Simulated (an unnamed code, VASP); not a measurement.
One calculation of Nb2Te6Mo, two programs

```
Nb Te Mo
1.0
     6.26771    0.00000    0.00000
    -3.13385    5.42799    0.00000
     0.00000    0.00000    7.83938
Nb Te Mo
2 6 1
Direct
  0.33333 0.66667 0.00000
  0.66667 0.33333 0.00000
  0.67094 0.00000 0.76398
  0.32906 0.32906 0.76398
  0.00000 0.67094 0.76398
  0.32906 0.00000 0.23602
  0.00000 0.32906 0.23602
  0.67094 0.67094 0.23602
  0.00000 0.00000 0.00000
```

Alike in both runs: task single point; functional PBE; k mesh 6 × 6 × 6; occupations gaussian, width 0.1 eV; no spin polarisation.

|  | VASP | unnamed code |
| --- | --- | --- |
| version | VASP 6.6.1 | unnamed code |
| potentials or method | VASP PAW PBE potentials, release 64 (Nb_sv, Te, Mo_sv) | scalar-relativistic, plane waves, PAW |
| plane-wave cutoff (eV) | 500 | 420 |
| valence electrons in the cell | 76 | 136 |

|  | VASP | unnamed code | unnamed code less VASP |
| --- | --- | --- | --- |
| gap on the k mesh at the Fermi level (eV) | none | none | - |
| pressure (GPa) | 0.0 | 0.0 | +0.07 |
| traceless stress, the component that is largest in VASP (GPa) | 0.06 | 0.02 | -0.033 |

A gap of «none» marks a metal or a gap that the smearing closes. With one functional, cell and mesh, what is left measures potentials, basis and numerics. VASP's potentials hold 76 valence electrons a cell and the unnamed code's 136, so a difference there can come from the potentials and not from the codes.

Neither program's run includes spin-orbit coupling.

Time and hardware:

|  | VASP | unnamed code |
| --- | --- | --- |
| wall time | not given | 138 s |
| run on | 1 core | 1 thread |
| processor | virtual AMD Turin | AMD EPYC 9R45 (Zen 5) |
| launch command | `mpirun -np 1 vasp_std > vasp.out` | `dft run input.yaml --threads 1 --pin off --max-ram 2560MiB --backend cpu --events-out ev --progress --plain --runs-dir out` |

Each run was timed once on a shared host, so it is rough. A time includes anything else that the run computed. The unnamed code was a development build.
